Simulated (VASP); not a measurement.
# RaBr2 (R-3m) in VASP: single point with PBEsol

Aim: the single point of RaBr2 with PBEsol.

Everything below comes from runs of VASP 6.6.1. Logs are shortened: lines on timing, memory, paths and dates and some standing lists are left out, and cuts for length are marked.

## Step 1: The cell of the first run

Symmetry: R-3m, No. 166, trigonal system. The conventional cell has a = 5.055 Å, b = 5.055 Å, c = 24.393 Å, α = 90.00°, β = 90.00°, γ = 120.00°. Within 4.3 Å of Ra (site symmetry -3m) lie 6 Br at 3.28 Å. Br (site symmetry 3m) has 3 Ra at 3.28 Å and 3 Br at 4.18 Å within 4.3 Å.

## Step 2: Single point, PBEsol

Input file POSCAR:

```
RaBr2
1.0
    2.5273526081      1.4591677086      8.1308563271
   -2.5273526081      1.4591677086      8.1308563271
    0.0000000000     -2.9183354172      8.1308563271
Ra Br
1 2
Direct
    0.0000000000      0.0000000000      0.0000000000
    0.2719132983      0.2719132983      0.2719132983
    0.7280867017      0.7280867017      0.7280867017
```

Input file INCAR.step1:

```
SYSTEM = RaBr2
PREC = Accurate ; ENCUT = 520
EDIFF = 1E-6 ; ISMEAR = 0
SIGMA = 0.05 ; LREAL = .FALSE.
LASPH = .TRUE. ; NELM = 100
ALGO = Normal ; ISIF = 2
LWAVE = .FALSE. ; LCHARG = .TRUE.
GGA = PS ; NBANDS = 19
```

Input file KPOINTS.step1:

```
Automatic mesh
0
G
  6 6 6
  0 0 0
```

Input file INCAR.step2:

```
SYSTEM = RaBr2
PREC = Accurate ; ENCUT = 520
EDIFF = 1E-6 ; ISMEAR = -5
SIGMA = 0.05 ; LREAL = .FALSE.
LASPH = .TRUE. ; NELM = 100
ALGO = Normal ; ISIF = 2
LWAVE = .FALSE. ; LCHARG = .FALSE.
GGA = PS ; LORBIT = 10
NBANDS = 19 ; NEDOS = 2001
ICHARG = 11
```

Input file KPOINTS.step2:

```
Automatic mesh
0
G
  9 9 9
  0 0 0
```

Potentials or basis: VASP PAW PBE potentials, release 64 (Ra_sv, Br).

Started as:

```console
$ cat potpaw_PBE.64/Ra_sv/POTCAR potpaw_PBE.64/Br/POTCAR > POTCAR
$ cp INCAR.step1 INCAR
$ cp KPOINTS.step1 KPOINTS
$ mpirun -np 1 vasp_std > vasp.out
$ cp INCAR.step2 INCAR
$ cp KPOINTS.step2 KPOINTS
$ mpirun -np 1 vasp_std > vasp.out
```

OUTCAR:

```text
SYSTEM = RaBr2
   PREC = Accurate
   ENCUT = 520
   EDIFF = 1E-6
   ISMEAR = -5
   LREAL = .FALSE.
   LASPH = .TRUE.
   NELM = 100
   ISIF = 2
   GGA = PS
   LORBIT = 10
   ICHARG = 11

 ion  position               nearest neighbor table
   1  0.000  0.000  0.000-
   2  0.272  0.272  0.272-
   3  0.728  0.728  0.728-

  LATTYP: Found a trigonal (rhomboedric) cell.
 ALAT       =     8.6387213301
 COS(alpha) =     0.8288161690

  Lattice vectors:

 A1 = (   2.5273526081,   1.4591677086,   8.1308563271)
 A2 = (  -2.5273526081,   1.4591677086,   8.1308563271)
 A3 = (   0.0000000000,  -2.9183354172,   8.1308563271)

Analysis of symmetry for initial positions (statically):
=====================================================================
 Subroutine PRICEL returns:
 Original cell was already a primitive cell.

 Routine SETGRP: Setting up the symmetry group for a
 trigonal (rhombohedral) supercell.

 Subroutine GETGRP returns: Found 12 space group operations
 (whereof 12 operations were pure point group operations)
 out of a pool of 12 trial point group operations.

The static configuration has the point symmetry D_3d.

Analysis of symmetry for dynamics (positions and initial velocities):
=====================================================================
 Subroutine PRICEL returns:
 Original cell was already a primitive cell.

 Routine SETGRP: Setting up the symmetry group for a
 trigonal (rhombohedral) supercell.

 Subroutine GETGRP returns: Found 12 space group operations
 (whereof 12 operations were pure point group operations)
 out of a pool of 12 trial point group operations.

The dynamic configuration has the point symmetry D_3d.

 Subroutine INISYM returns: Found 12 space group operations
 (whereof 12 operations are pure point group operations),
 and found     1 'primitive' translations

----------------------------------------------------------------------------------------

                                     Primitive cell

  volume of cell :     179.9114

  direct lattice vectors                    reciprocal lattice vectors
     2.527352608  1.459167709  8.130856327     0.197835474  0.114220364  0.040996092
    -2.527352608  1.459167709  8.130856327    -0.197835474  0.114220364  0.040996092
     0.000000000 -2.918335417  8.130856327     0.000000000 -0.228440728  0.040996092

  length of vectors
     8.638721330  8.638721330  8.638721330     0.232090167  0.232090167  0.232090167

  position of ions in fractional coordinates (direct lattice)
     0.000000000  0.000000000  0.000000000
     0.271913298  0.271913298  0.271913298
     0.728086702  0.728086702  0.728086702

  ion indices of the primitive-cell ions
   primitive index   ion index
                 1           1
                 2           2
                 3           3

----------------------------------------------------------------------------------------

 KPOINTS: Automatic mesh

Automatic generation of k-mesh.
 Grid dimensions read from file:
 generate k-points for:    9    9    9

 Generating k-lattice:

  Cartesian coordinates                     Fractional coordinates (reciprocal lattice)
     0.021981719  0.012691152  0.004555121     0.111111111 -0.000000000 -0.000000000
    -0.021981719  0.012691152  0.004555121    -0.000000000  0.111111111 -0.000000000
     0.000000000 -0.025382303  0.004555121    -0.000000000 -0.000000000  0.111111111

  Length of vectors
     0.025787796  0.025787796  0.025787796

  Shift w.r.t. Gamma in fractional coordinates (k-lattice)
     0.000000000  0.000000000  0.000000000

 TETIRR: Found    369 inequivalent tetrahedra from     4374

 Subroutine IBZKPT returns following result:
 ===========================================

 Found     85 irreducible k-points:

 Following reciprocal coordinates:
            Coordinates               Weight
  0.000000  0.000000  0.000000      1.000000
  0.111111  0.000000 -0.000000      6.000000
  0.222222  0.000000  0.000000      6.000000
  0.333333 -0.000000  0.000000      6.000000
  0.444444  0.000000  0.000000      6.000000
  0.111111  0.111111 -0.000000      6.000000
[... 16 lines left out ...]
 -0.333333  0.333333  0.000000      6.000000
  0.444444  0.444444  0.000000      6.000000
 [... further k-points ...]
   k-points           NKPTS =     85   k-points in BZ     NKDIM =     85   number of bands    NBANDS=     19
   number of dos      NEDOS =   2001   number of ions     NIONS =      3
   total plane-waves  NPLWV = 262144
   dimension x,y,z NGX =    64 NGY =   64 NGZ =   64
   dimension x,y,z NGXF=   128 NGYF=  128 NGZF=  128
   ions per type =               1   2
   NGX,Y,Z   is equivalent  to a cutoff of  12.32, 12.32, 12.32 a.u.
   NGXF,Y,Z  is equivalent  to a cutoff of  24.63, 24.63, 24.63 a.u.
 SYSTEM =  RaBr2
   PREC   = accura    normal or accurate (medium, high low for compatibility)
   ISTART =      0    job   : 0-new  1-cont  2-samecut
   ICHARG =     11    charge: 1-file 2-atom 10-const
   ISPIN  =      1    spin polarized calculation?
   LNONCOLLINEAR =      F non collinear calculations
   LSORBIT =      F    spin-orbit coupling
   LASPH  =      T    aspherical Exc in radial PAW
   ENCUT  =  520.0 eV  38.22 Ry    6.18 a.u.  16.06 16.06 16.06*2*pi/ulx,y,z
   NELM   =    100;   NELMIN=  2; NELMDL=  0     # of ELM steps
   EDIFF  = 0.1E-05   stopping-criterion for ELM
   LREAL  =      F    real-space projection
   EDIFFG = 0.1E-04   stopping-criterion for IOM
   NSW    =      0    number of steps for IOM
   IBRION =     -1    ionic relax: 0-MD 1-quasi-New 2-CG
   NFREE  =      0    steps in history (QN), initial steepest desc. (CG)
   ISIF   =      2    stress and relaxation
   ISYM   =      2    0-nonsym 1-usesym 2-fastsym
   POTIM  = 0.5000    time-step for ionic-motion
   TEBEG  =    0.0;   TEEND  =   0.0 temperature during run
   PSTRESS=    0.0 pullay stress
   NELECT =      24.0000    total number of electrons
   NUPDOWN=      -1.0000    fix difference up-down
   EMIN   =  10.00;   EMAX   =-10.00  energy-range for DOS
   EFERMI =   0.00;   METHOD = LEGACY
   ISMEAR =    -5;   SIGMA  =   0.05  broadening in eV -4-tet -1-fermi 0-gaus
   EFERMI_NEDOS =   21; number of points for ismear=-14 and -15
   IALGO  =     38    algorithm
   IMIX   =      4    mixing-type and parameters
     AMIX     =   0.40;   BMIX     =  1.00
     AMIX_MAG =   1.60;   BMIX_MAG =  1.00
  volume/ion in A,a.u.               =      59.97       404.70
  Fermi-wavevector in a.u.,A,eV,Ry     =   0.836487  1.580731  9.520133  0.699710
  Thomas-Fermi vector in A             =   1.950219
   LORBIT       =     10    0 simple, 1 ext, 2 COOP (PROOUT), +10 PAW based schemes
   GGA     = PS    functional components
   LHFCALC =     F    Hartree Fock is set to
   AEXX    =    0.0000 exact exchange contribution
   IVDW    =     0    specifies the selected vdW correction
   LEPSILON=     F    determine dielectric tensor
   LRPA    =     F    only Hartree local field effects (RPA)
 non-spin polarized calculation
 Fermi weights with tetrahedron method with Bloechl corrections
  energy-cutoff  :      520.00
  volume of cell :      179.91
 maximum number of plane-waves:      4875

 number of electron      24.0000000 magnetization

 Free energy of the ion-electron system (eV)
  ---------------------------------------------------
  ext. energy  EPLUGINS =         0.00000000
  ---------------------------------------------------
  free energy    TOTEN  =       -11.45707818 eV

  energy without entropy =      -11.45707818  energy(sigma->0) =      -11.45707818

 E-fermi :  -2.6065     XC(G=0):  -6.0081

 val. band max:       -2.6134910510   @ k =  -0.1111   0.2222   0.1111
 cond. band min:       1.9207102628   @ k =   0.0000   0.0000   0.0000
 fundamental gap:      4.5342013138
 Fermi energy:        -2.6065250386

 k-point     1 :       0.0000    0.0000    0.0000
  band No.  band energies     occupation
      1     -29.8371      2.00000
      2     -14.9991      2.00000
      3     -14.9923      2.00000
      4     -11.5631      2.00000
      5     -11.5631      2.00000
      6     -11.4027      2.00000
[... 11 lines left out ...]
     18       5.6899      0.00000
     19       5.7155      0.00000

 k-point     2 :       0.1111    0.0000   -0.0000
  band No.  band energies     occupation
      1     -29.8362      2.00000
      2     -15.0141      2.00000
      3     -14.9897      2.00000
      4     -11.5735      2.00000
      5     -11.5400      2.00000
      6     -11.4300      2.00000
[... 11 lines left out ...]
     18       5.6459      0.00000
     19       5.7619      0.00000

 k-point     3 :       0.2222    0.0000    0.0000
  band No.  band energies     occupation
      1     -29.8339      2.00000
      2     -15.0679      2.00000
      3     -14.9655      2.00000
      4     -11.5995      2.00000
      5     -11.5511      2.00000
      6     -11.4300      2.00000
[... 11 lines left out ...]
     18       5.6412      0.00000
     19       5.9142      0.00000

 k-point     4 :       0.3333   -0.0000    0.0000
  band No.  band energies     occupation
      1     -29.8313      2.00000
      2     -15.1266      2.00000
      3     -14.9372      2.00000
      4     -11.6373      2.00000
      5     -11.6286      2.00000
      6     -11.3570      2.00000
[... 407 lines left out ...]
     18       5.7087      0.00000
     19       5.7512      0.00000

 k-point    23 :      -0.3333    0.3333    0.0000
  band No.  band energies     occupation
      1     -29.8284      2.00000
      2     -15.0545      2.00000
      3     -15.0545      2.00000
      4     -11.6833      2.00000
      5     -11.4890      2.00000
      6     -11.4890      2.00000
[... 11 lines left out ...]
     18       5.6888      0.00000
     19       5.8161      0.00000

 k-point    24 :       0.4444    0.4444    0.0000
  band No.  band energies     occupation
      1     -29.8296      2.00000
      2     -15.1641      2.00000
      3     -14.9176      2.00000
      4     -11.6976      2.00000
      5     -11.6474      2.00000
      6     -11.3058      2.00000
[... 11 lines left out ...]
     18       5.5865      0.00000
     19       6.0029      0.00000

 [... further k-points ...]
[... 5 lines left out ...]
  --------------------------------------------------------------------------------------
  -------------------------------------------------------------------------------------
  Total        0.0181195      0.0181195     -0.0466085      0.0000000      0.0000000      0.0000000
  in kB        0.1613606      0.1613606     -0.4150657      0.0000000      0.0000000      0.0000000
  external PRESSURE =      -0.0307815 kB  Pullay stress =       0.0000000 kB

 VOLUME and BASIS-vectors are now :
 -----------------------------------------------------------------------------
  energy-cutoff  :      520.00
  volume of cell :      179.91
      direct lattice vectors                 reciprocal lattice vectors
     2.527352608  1.459167709  8.130856327     0.197835474  0.114220364  0.040996092
    -2.527352608  1.459167709  8.130856327    -0.197835474  0.114220364  0.040996092
     0.000000000 -2.918335417  8.130856327     0.000000000 -0.228440728  0.040996092

 POSITION                                       TOTAL-FORCE (eV/Angst)
 -----------------------------------------------------------------------------------
      0.00000      0.00000      0.00000         0.000000      0.000000      0.000000
      0.00000      0.00000      6.63266        -0.000000     -0.000000     -0.009144
      0.00000      0.00000     17.75991        -0.000000     -0.000000      0.009144
 -----------------------------------------------------------------------------------
    total drift:                                0.000000     -0.000000     -0.000000

  FREE ENERGIE OF THE ION-ELECTRON SYSTEM (eV)
  ---------------------------------------------------
  free  energy   TOTEN  =       -11.4570781766 eV

  energy  without entropy=      -11.4570781766  energy(sigma->0) =      -11.45707818

 total charge

# of ion       s       p       d       f       tot
--------------------------------------------------
    1        1.970   5.277   0.155   0.038   7.440
    2        1.596   3.277   0.004   0.000   4.878
    3        1.596   3.277   0.004   0.000   4.878
--------------------------------------------------
tot          5.163  11.832   0.163   0.038  17.195
```

It took 6 min on 1 thread of Intel Xeon 6975P-C (Granite Rapids), shared host; peak memory 0.77 GiB.

What came out:

- Valence electrons inside the program's atomic spheres: Ra 7.44; Br 4.88

Caveat: the PAW data sets were made with another functional, which shifts forces and pressure a little; spin-orbit coupling is left out, which moves the levels of the heavy elements.
